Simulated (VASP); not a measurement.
Wanted: the native input for a VASP 6.6.1 run.

| Item | Value |
| --- | --- |
| Task | single point |
| Functional | PBE |
| Potentials or basis | VASP PAW PBE potentials, release 64 (Hf_pv) |
| Cutoff | 400 eV |
| k mesh | 4 × 5 × 1 |
| Occupations | gaussian, width 0.1 eV |
| Spin | no spin polarisation |
| Dipole correction | yes |
| Further INCAR settings | ALGO = Normal; EDIFF = 1e-06; NBANDS = 50; NELMDL = -8 |

The structure of Hf lies in POSCAR:

```
Hf
1.0
    6.4096340743      0.0000000000      0.0000000000
    0.0000000000      5.0676933206      0.0000000000
    0.0000000000      0.0000000000     18.9500687204
Hf
8
Direct
    0.0000000000      0.7500000000      0.2110810287
    0.5000000000      0.7500000000      0.2110810287
    0.2500000000      0.2500000000      0.2599014843
    0.7500000000      0.2500000000      0.2599014843
    0.2500000000      0.7500000000      0.3455348617
    0.7500000000      0.7500000000      0.3455348617
    0.0000000000      0.2500000000      0.3931420424
    0.5000000000      0.2500000000      0.3931420424
```

These files were run (other wordings do the same):

INCAR

```
  PREC = Accurate
  ENCUT = 400
  EDIFF = 1E-6
  ISMEAR = 0
  SIGMA = 0.1
  LREAL = False
  LASPH = True
  NELM = 120
  ALGO = Normal
  ISIF = 2
  LWAVE = False
  LCHARG = False
  LDIPOL = True
  IDIPOL = 3
  DIPOL = 0.5 0.5 0.302
  GGA = PE
  NBANDS = 50
  GGA_COMPAT = False
  NELMDL = -8
```

KPOINTS

```
regular mesh
0
Gamma
  4 5 1
```

Potentials or basis: VASP PAW PBE potentials, release 64 (Hf_pv).

The run is started by

```console
$ cat potpaw_PBE.64/Hf_pv/POTCAR > POTCAR
$ mpirun -np 1 vasp_std > vasp.out
```

It gave:

- Largest force: 0.170 eV/Å
- Band gap on the k mesh: zero (bands 40 and 41 overlap by 0.46 eV)

Caveat: spin-orbit coupling is left out, which moves the levels of the heavy elements.

It took 7.7 min on 1 thread of Intel Xeon 8481C (shared host), peak memory 0.49 GiB.
